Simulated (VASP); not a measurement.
Here is a VASP 6.6.1 calculation.

INCAR

```
SYSTEM = CdInS2
PREC     = Accurate       ! precision mode
ENCUT    = 520            ! plane-wave cutoff, eV
EDIFF    = 1E-6           ! SCF threshold, eV
ISMEAR   = 0              ! smearing method
SIGMA    = 0.15           ! smearing width, eV
LREAL    = .False.        ! projectors in reciprocal space
LASPH    = .True.         ! aspherical terms in the spheres
NELM     = 80             ! most SCF steps
ALGO     = Normal         ! electronic algorithm
ISIF     = 2              ! what is computed and relaxed
LWAVE    = .False.        ! write WAVECAR
LCHARG   = .False.        ! write CHGCAR
GGA      = PE             ! functional
NBANDS   = 26             ! bands
```

File KPOINTS:

```
regular mesh
0
Gamma
  15 15 8
  0 0 0
```

Contents of POSCAR:

```
CdInS2
1.0
    3.7066743667      0.0000000000      0.0000000000
   -1.8533371833      3.2100741651      0.0000000000
    0.0000000000      0.0000000000      7.8240482532
Cd In S
1 1 2
Direct
    0.0000000000      0.0000000000      0.0000000000
    0.0000000000      0.0000000000      0.5000000000
    0.6666666667      0.3333333333      0.7578554487
    0.3333333333      0.6666666667      0.2421445513
```

Potentials or basis: VASP PAW PBE potentials, release 64 (Cd, In_d, S).

Command:

```bash
$ cat potpaw_PBE.64/Cd/POTCAR potpaw_PBE.64/In_d/POTCAR potpaw_PBE.64/S/POTCAR > POTCAR
$ mpirun -np 1 vasp_std > vasp.out
```

(1) Predict the band gap on the k mesh.

(2) Predict the pressure.

(3) Predict the largest force.

## Answers

(1) zero (an odd number of electrons rules out a gap without spin polarisation).

(2) -3.6 GPa.

(3) 0.056 eV/Å.

Caveat: the stress differs along the axes, from -15 to 2 GPa; spin-orbit coupling is left out, which moves the levels of the heavy elements; an odd number of electrons without spin polarisation forces a metal; a magnetic or distorted state may lie lower.

Timing: the PBE single point behind this (4 atoms in its input) took 5.9 min on one MPI rank of Intel Xeon 6975P-C. The host was shared with other jobs, which can slow a run.
